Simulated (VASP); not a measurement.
The system is Ni.

```
Ni
1.0
     4.43981    0.00000    0.00000
     0.00000    4.43981    0.00000
     0.00000    0.00000    4.43981
Ni
8
Cartesian
  0.0000 0.0000 0.0000
  2.2199 2.2199 2.2199
  1.1100 0.0000 2.2199
  3.3299 0.0000 2.2199
  2.2199 1.1100 0.0000
  2.2199 3.3299 0.0000
  0.0000 2.2199 1.1100
  0.0000 2.2199 3.3299
```

```yaml
Program: VASP 6.6.1
Task: relaxation of cell and atoms
Functional: LDA
Potentials_or_basis: VASP PAW LDA potentials, release 64 (Ni)
Cutoff: 600 eV
k_mesh: 6 × 6 × 6
Occupations: fermi-dirac, width 0.1 eV
Spin: no spin polarisation
```

At the start: pressure -14.0 GPa; volume 10.94 Å³/atom.

**Question.** Where does the relaxation end?

**Answer.** Over 3 steps the energy falls by 33.5 meV/atom and the volume is 10.24 Å³/atom (-6.4 %); space group Pm-3n (No. 223, to 0.1 Å) before and after.

The path:
```
step  energy change (eV)  largest force (eV/Å)  pressure (GPa)  volume (Å³)
   1              0.0000                0.0000          -13.96        87.52
   2              0.0841                0.0000           19.76        75.99
   3             -0.2683                0.0000            0.02        81.94
```

Final structure:
```yaml
crystal:
  lattice:
    - [4.34346, 0.00000, 0.00000]
    - [0.00000, 4.34346, 0.00000]
    - [0.00000, 0.00000, 4.34346]
  atoms:
    - { symbol: Ni, position: [0.00000, 0.00000, 0.00000] }
    - { symbol: Ni, position: [0.50000, 0.50000, 0.50000] }
    - { symbol: Ni, position: [0.25000, 0.00000, 0.50000] }
    - { symbol: Ni, position: [0.75000, 0.00000, 0.50000] }
    - { symbol: Ni, position: [0.50000, 0.25000, 0.00000] }
    - { symbol: Ni, position: [0.50000, 0.75000, 0.00000] }
    - { symbol: Ni, position: [0.00000, 0.50000, 0.25000] }
    - { symbol: Ni, position: [0.00000, 0.50000, 0.75000] }
```

Caveat: the run has no spin polarisation.

Timing: the LDA cell relaxation behind this (8 atoms in its input) took 2.8 min of wall time on one MPI rank of Intel Xeon Platinum 8488C (Sapphire Rapids). Command: `mpirun -np 1 vasp_std > vasp.out`. The host was shared with other jobs.
